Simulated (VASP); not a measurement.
Runs of VASP 6.6.1 on TiO. Symmetry: P-6m2, No. 187, hexagonal system. Conventional cell: a = 3.031 Å, b = 3.031 Å, c = 3.238 Å, α = 90.00°, β = 90.00°, γ = 120.00°. Within 3.1 Å of Ti (site symmetry -6m2) lie 6 O at 2.38 Å and 6 Ti at 3.03 Å. O (site symmetry -6m2) has 6 Ti at 2.38 Å and 6 O at 3.03 Å within 3.1 Å. 

| smearing | gap on the mesh (eV) | pressure (GPa) |
| --- | --- | --- |
| gaussian 0.1 eV | - | -40.3 |
| methfessel-paxton 0.1 eV | 0.02 | -40.3 |
| gaussian 0.5 eV | - | (a) |
| methfessel-paxton 0.01 eV | 0.02 | -40.3 |
| methfessel-paxton 0.2 eV | - | -40.3 |
| gaussian 0.05 eV | - | -40.3 |
| methfessel-paxton 0.5 eV | - | -40.7 |
| gaussian 0.3 eV | - | -40.2 |

Alike in all rows: task single point; level PBEsol; potentials or basis VASP PAW PBE potentials, release 64 (Ti_sv, O); no spin polarisation; cell as given; k mesh 18 × 18 × 14; cutoff (eV) 520.

Task: Fill in the values left out.

Result: (a) -39.7.

Caveats: the cell stands under tension; the PAW data sets were made with another functional, which shifts forces and pressure a little; semilocal functionals often make such compounds metallic where correlation or magnetic order opens a gap, which also shifts bond lengths (at least some runs); so wide a smearing shifts energies and pressures (at least some runs).

A k mesh can miss the band edges.

Timing: 8 timed runs behind this (PBEsol single point; inputs of 2 atoms) needed 37 to 50 s of wall time each (median 38 s), on one MPI rank of Intel Xeon 6975P-C (Granite Rapids). Launch command: `mpirun -np 1 vasp_std > vasp.out`. The hosts were shared with other jobs.
